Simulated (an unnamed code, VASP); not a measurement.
## MgGe2 in VASP and in the unnamed code

The input INCAR:

```
SYSTEM = MgGe2
PREC = Accurate
ENCUT = 520
EDIFF = 1E-6
ISMEAR = -1
SIGMA = 0.05
LREAL = .FALSE.
LASPH = .TRUE.
NELM = 60
ALGO = Normal
ISIF = 2
LWAVE = .FALSE.
LCHARG = .TRUE.
GGA = PE
LELF = .TRUE.
LVHAR = .TRUE.
NBANDS = 39
```

Contents of KPOINTS:

```
regular mesh
0
G
  8 8 5
  0 0 0
```

POSCAR

```
MgGe2
1.0
    5.5941444508     -1.8741888705      0.0000000000
    5.5941444508      1.8741888705      0.0000000000
   -3.2599670267      0.0000000000      6.0868327241
Ge Mg
4 2
Direct
    0.5292340000      0.5292340000      0.2936210000
    0.4707660000      0.4707660000      0.7063790000
    0.8803900000      0.8803900000      0.9854400000
    0.1196100000      0.1196100000      0.0145600000
    0.8152860000      0.8152860000      0.3492530000
    0.1847140000      0.1847140000      0.6507470000
```

File input.yaml:

```yaml
crystal:
  lattice:
    - [5.5941444508, -1.8741888705, 0.0]
    - [5.5941444508, 1.8741888705, 0.0]
    - [-3.2599670267, 0.0, 6.0868327241]
  atoms:
    - { symbol: Ge, position: [0.529234, 0.529234, 0.293621] }
    - { symbol: Ge, position: [0.470766, 0.470766, 0.706379] }
    - { symbol: Ge, position: [0.88039, 0.88039, 0.98544] }
    - { symbol: Ge, position: [0.11961, 0.11961, 0.01456] }
    - { symbol: Mg, position: [0.815286, 0.815286, 0.349253] }
    - { symbol: Mg, position: [0.184714, 0.184714, 0.650747] }
hamiltonian:
  xc: pbe
  pseudopotentials: { kind: paw }
kpoints:
  mp_grid: { grid: [8, 8, 5] }
scf:
  occupations: { method: fermi_dirac, width: 0.05 }
output:
  forces: true
  stress: true
  eigenvalues: true
  write_density: true
  write_potential: true
  elf: true
  volumetric_format: npy
```

Alike in both runs: task single point; functional PBE; k mesh 8 × 8 × 5; occupations fermi-dirac, width 0.05 eV; no spin polarisation.

|  | VASP | unnamed code |
| --- | --- | --- |
| version | VASP 6.6.1 | unnamed code |
| potentials or method | VASP PAW PBE potentials, release 64 (Ge_d, Mg) | unnamed-code PAW |
| plane-wave cutoff (eV) | 520 | 420 |
| valence electrons in the cell | 60 | 76 |

```tsv
	VASP	unnamed code	unnamed code less VASP
gap on the k mesh at the Fermi level (eV)	none	none	-
pressure (GPa)	-2.3	-2.3	+0.06
traceless stress, the component that is largest in VASP (GPa)	0.63	0.62	-0.009
rms of the force components (eV/Å)	0.060	0.065	+0.0048
```

Atom by atom the forces differ by 0.006 eV/Å (rms over components). A gap of «none» marks a metal or a gap that the smearing closes. The functional is the same, so the differences come from potentials, cutoffs and numerics. VASP's potentials hold 60 valence electrons a cell and the unnamed code's 76, so a difference there can come from the potentials and not from the codes.

How long it took:

|  | VASP | unnamed code |
| --- | --- | --- |
| wall time | not given | 40 s |
| run on | 1 core | 2 threads |
| processor | Intel Xeon 8259CL | Intel Xeon at 2.5 GHz (Skylake/Cascade Lake) |
| launch command | `mpirun -np 1 vasp_std > vasp.out` | `dft run input.yaml --threads 2 --pin off --max-ram 5120MiB --backend cpu --events-out ev --progress --plain --runs-dir out` |

Each time is that of a single run on a shared host, so it is rough. A time includes anything else that the run computed. The unnamed code was a development build.
